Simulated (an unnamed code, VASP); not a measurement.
**CdS in VASP and in the unnamed code**

File POSCAR:

```
CdS
1.0
    3.7626309853      0.0000000000      0.0000000000
   -1.8813154927      3.2585340184      0.0000000000
    0.0000000000      0.0000000000      6.3136975093
Cd S
2 2
Direct
    0.0000000000      0.0000000000      0.0000000000
    0.0000000000      0.0000000000      0.5000000000
    0.3333333333      0.6666666667      0.2500000000
    0.6666666667      0.3333333333      0.7500000000
```

INCAR.step1

```
PREC = Accurate
ENCUT = 700
ISMEAR = 0
SIGMA = 0.01
LREAL = F
LASPH = T
NELM = 120
NBANDS = 34
GGA = PE
ALGO = Normal
EDIFF = 1E-5
LWAVE = T
LCHARG = F
GGA_COMPAT = F
```

The input INCAR.step2:

```
PREC = Accurate
ENCUT = 700
EDIFF = 1E-6
ISMEAR = 0
SIGMA = 0.01
LREAL = F
LASPH = T
NELM = 120
ALGO = Normal
ISIF = 2
LWAVE = F
LCHARG = T
METAGGA = R2SCAN
LMIXTAU = T
LELF = T
LVHAR = T
NBANDS = 34
ISTART = 1
GGA_COMPAT = F
```

File KPOINTS:

```
regular mesh
0
Gamma
  6 6 4
```

Input for the unnamed code:

```yaml
crystal:
  lattice:
    - [3.7626309853, 0.0, 0.0]
    - [-1.8813154927, 3.2585340184, 0.0]
    - [0.0, 0.0, 6.3136975093]
  atoms:
    - { symbol: Cd, position: [0.0, 0.0, 0.0] }
    - { symbol: Cd, position: [0.0, 0.0, 0.5] }
    - { symbol: S, position: [0.3333333333, 0.6666666667, 0.25] }
    - { symbol: S, position: [0.6666666667, 0.3333333333, 0.75] }
kpoints:
  mp_grid: { grid: [6, 6, 4] }
hamiltonian:
  xc: r2scan
scf:
  occupations: { method: fixed }
  n_extra_bands: 5
output:
  forces: true
  stress: true
  eigenvalues: true
```

Alike in both runs: task single point; functional r2SCAN; k mesh 6 × 6 × 4; no spin polarisation.

|  | VASP | unnamed code |
| --- | --- | --- |
| version | VASP 6.6.1 | unnamed code |
| potentials or method | VASP PAW PBE potentials, release 64 (Cd_sv_GW, S) | plane waves, PAW |
| plane-wave cutoff (eV) | 700 | 500 |
| occupations | gaussian, width 0.01 eV | fixed |
| valence electrons in the cell | 52 | 52 |

```tsv
	VASP	unnamed code	unnamed code less VASP
gap on the k mesh at the Fermi level (eV)	1.47	1.47	-0.003
pressure (GPa)	5.7	5.8	+0.10
traceless stress, the component that is largest in VASP (GPa)	0.39	0.41	+0.014
```

VASP's potentials were made for PBE, not for r2SCAN.

Run times:

- unnamed code: 3.8 s of wall time on 2 threads of an Arm Neoverse V1, started by `dft run input.yaml --threads 2 --pin off --max-ram 2764MiB --backend cpu --events-out ev --progress --plain --runs-dir out`.

Each time is that of a single run on a shared host, so it is rough. A time includes anything else that the run computed. The unnamed code was a development build. These times show the scale of the cost.
